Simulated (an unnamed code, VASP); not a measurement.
**Two plane-wave programs on Cu**

```xyz
1
Lattice="-1.4428 1.4428 1.4105 1.4428 -1.4428 1.4105 1.4428 1.4428 -1.4105" Properties=species:S:1:pos:R:3 pbc="T T T"
Cu    0.0000    0.0000    0.0000
```

Change from the starting cell: strain +0.000 along x and y, +0.025 along z, atoms carried along.

Alike in both runs: task single point; functional r2SCAN; k mesh 24 × 24 × 24; occupations gaussian, width 0.15 eV; no spin polarisation.

|  | VASP | unnamed code |
| --- | --- | --- |
| version | VASP 6.6.1 | unnamed code |
| potentials or method | VASP PAW PBE potentials, release 64 (Cu) | scalar-relativistic, plane waves, PAW |
| plane-wave cutoff (eV) | 520 | 500 |
| valence electrons in the cell | 11 | 19 |

|  | VASP | unnamed code | unnamed code less VASP |
| --- | --- | --- | --- |
| gap on the k mesh at the Fermi level (eV) | none | none | - |
| pressure (GPa) | -2.8 | -3.5 | -0.74 |
| traceless stress, the component that is largest in VASP (GPa) | -0.08 | -0.04 | +0.040 |

VASP's potentials were made for PBE, not for r2SCAN. A gap of «none» marks a metal or a gap that the smearing closes. With one functional, cell and mesh, what is left measures potentials, basis and numerics. VASP's potentials hold 11 valence electrons a cell and the unnamed code's 19, so a difference there can come from the potentials and not from the codes.

How long it took:

|  | VASP | unnamed code |
| --- | --- | --- |
| wall time | not given | 17 s |
| run on | 1 core | 1 thread |
| processor | Intel Xeon 8259CL | Intel Xeon at 2.7 GHz |
| launch command | `mpirun -np 1 vasp_std > vasp.out` | `dft run input.yaml --threads 1 --pin off --max-ram 2560MiB --backend cpu --events-out ev --progress --plain --runs-dir out` |

Each run was timed once on a host shared with other jobs, which can slow it. A run may also have computed things that aren't shown. The unnamed code was a development build.
